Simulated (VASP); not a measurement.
Here is a VASP 6.6.1 calculation.

Contents of INCAR:

```
SYSTEM = MgO
PREC = Accurate ; ENCUT = 520
EDIFF = 1E-6 ; ISMEAR = 0
SIGMA = 0.02 ; LREAL = .FALSE.
LASPH = .TRUE. ; NELM = 120
ALGO = Normal ; ISIF = 2
LWAVE = .FALSE. ; LCHARG = .TRUE.
LDIPOL = .TRUE. ; IDIPOL = 3
DIPOL = 0.5 0.5 0.500 ; GGA = PE
LELF = .TRUE. ; LVHAR = .TRUE.
LVACPOTAV = .TRUE. ; NBANDS = 11
GGA_COMPAT = .FALSE. ; NELMDL = -8
```

KPOINTS

```
Automatic mesh
0
G
  9 9 1
  0 0 0
```

File POSCAR:

```
MgO
1.0
    3.3018696826      0.0000000000      0.0000000000
   -1.6509348413      2.8595030251      0.0000000000
    0.0000000000      0.0000000000     28.0000000000
Mg O
1 1
Direct
    0.3333333333      0.6666666667      0.5000003361
    0.6666666667      0.3333333333      0.4999996639
```

Potentials or basis: VASP PAW PBE potentials, release 64 (Mg, O).

Launch:

```bash
$ cat potpaw_PBE.64/Mg/POTCAR potpaw_PBE.64/O/POTCAR > POTCAR
$ mpirun -np 1 vasp_std > vasp.out
```

Estimate the band gap on the k mesh.

3.37 eV (least direct gap 3.70 eV).

The PBE single point behind this (2 atoms in its input) took 73 s of wall time on one MPI rank of Intel Xeon Platinum 8259CL (Skylake/Cascade Lake). The host was shared with other jobs, which can slow a run.
